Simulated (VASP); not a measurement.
A run of VASP 6.6.1:

Contents of INCAR:

```
SYSTEM = BaTiO3
ALGO     = Normal         ! electronic algorithm
EDIFF    = 1E-6           ! SCF threshold, eV
ENCUT    = 600            ! plane-wave cutoff, eV
GGA      = CA             ! functional
GGA_COMPAT= .FALSE.      
ISIF     = 2              ! what is computed and relaxed
ISMEAR   = 0              ! smearing method
LASPH    = .TRUE.         ! aspherical terms in the spheres
LCHARG   = .FALSE.        ! write CHGCAR
LREAL    = .FALSE.        ! projectors in reciprocal space
LWAVE    = .FALSE.        ! write WAVECAR
NBANDS   = 28             ! bands
NELM     = 120            ! most SCF steps
PREC     = Accurate       ! precision mode
SIGMA    = 0.02           ! smearing width, eV
```

KPOINTS

```
k-points
0
G
  8 8 8
  0 0 0
```

The input POSCAR:

```
BaTiO3
1.0
    3.9240863572      0.0000000000      0.0000000000
    0.0000000000      2.7941556457      2.7991756404
    0.0000000000     -2.7941556457      2.7991756404
Ba Ti O
1 1 3
Direct
    0.0000000000      0.0017091161      0.0017091161
    0.5000000000      0.5117403855      0.5117403855
    0.5000000000      0.9854802404      0.4910524255
    0.5000000000      0.4910524255      0.9854802404
    0.0000000000      0.4899178327      0.4899178327
```

Potentials or basis: VASP PAW LDA potentials, release 64 (Ba_sv, Ti_sv, O).

The run is started by

```console
$ cat potpaw_LDA.64/Ba_sv/POTCAR potpaw_LDA.64/Ti_sv/POTCAR potpaw_LDA.64/O/POTCAR > POTCAR
$ mpirun -np 1 vasp_std > vasp.out
```

Hardware: 1 thread of Oxide Virtual Turin-like Processor (shared host).

How long does it take, and how much memory?

Wall time 3.2 min on 1 thread of Oxide Virtual Turin-like Processor (shared host), peak memory 0.28 GiB. Counts: scf iterations 15, k points 105.
